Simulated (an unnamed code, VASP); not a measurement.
# Pd in VASP and in the unnamed code

Contents of INCAR:

```
SYSTEM = Pd
PREC = Accurate
ENCUT = 500
EDIFF = 1E-6
ISMEAR = 0
SIGMA = 0.1
LREAL = .FALSE.
LASPH = .TRUE.
NELM = 120
ALGO = Normal
ISIF = 2
LWAVE = .FALSE.
LCHARG = .TRUE.
GGA = PS
LELF = .TRUE.
LVHAR = .TRUE.
NBANDS = 11
GGA_COMPAT = .FALSE.
```

File KPOINTS:

```
Automatic mesh
0
G
  18 18 18
  0 0 0
```

POSCAR

```
Pd
1.0
   -1.6659081341      1.6659081341      1.6659081341
    1.6659081341     -1.6659081341      1.6659081341
    1.6659081341      1.6659081341     -1.6659081341
Pd
1
Direct
    0.0000000000      0.0000000000      0.0000000000
```

Input for the unnamed code:

```yaml
crystal:
  lattice:
    - [-1.6659081341, 1.6659081341, 1.6659081341]
    - [1.6659081341, -1.6659081341, 1.6659081341]
    - [1.6659081341, 1.6659081341, -1.6659081341]
  atoms:
    - { symbol: Pd, position: [0.0, 0.0, 0.0] }
basis:
  ecutwfc: 420
kpoints:
  mp_grid: { grid: [18, 18, 18] }
hamiltonian:
  xc: pbesol
scf:
  occupations: { method: gaussian, width: 0.1 }
output:
  forces: true
  stress: true
  eigenvalues: true
```

Alike in both runs: task single point; functional PBEsol; k mesh 18 × 18 × 18; occupations gaussian, width 0.1 eV; no spin polarisation.

|  | VASP | unnamed code |
| --- | --- | --- |
| version | VASP 6.6.1 | unnamed code |
| potentials or method | VASP PAW PBE potentials, release 64 (Pd), cutoff 500 eV | scalar-relativistic, plane waves, PAW |
| valence electrons in the cell | 10 | 18 |

|  | VASP | unnamed code | unnamed code less VASP |
| --- | --- | --- | --- |
| gap on the k mesh at the Fermi level (eV) | none | none | - |
| pressure (GPa) | -24.4 | -24.4 | +0.04 |

VASP's potentials were made for PBE, not for PBEsol. A gap of «none» marks a metal or a gap that the smearing closes. The functional is the same, so the differences come from potentials, cutoffs and numerics. VASP's potentials hold 10 valence electrons a cell and the unnamed code's 18, so a difference there can come from the potentials and not from the codes.
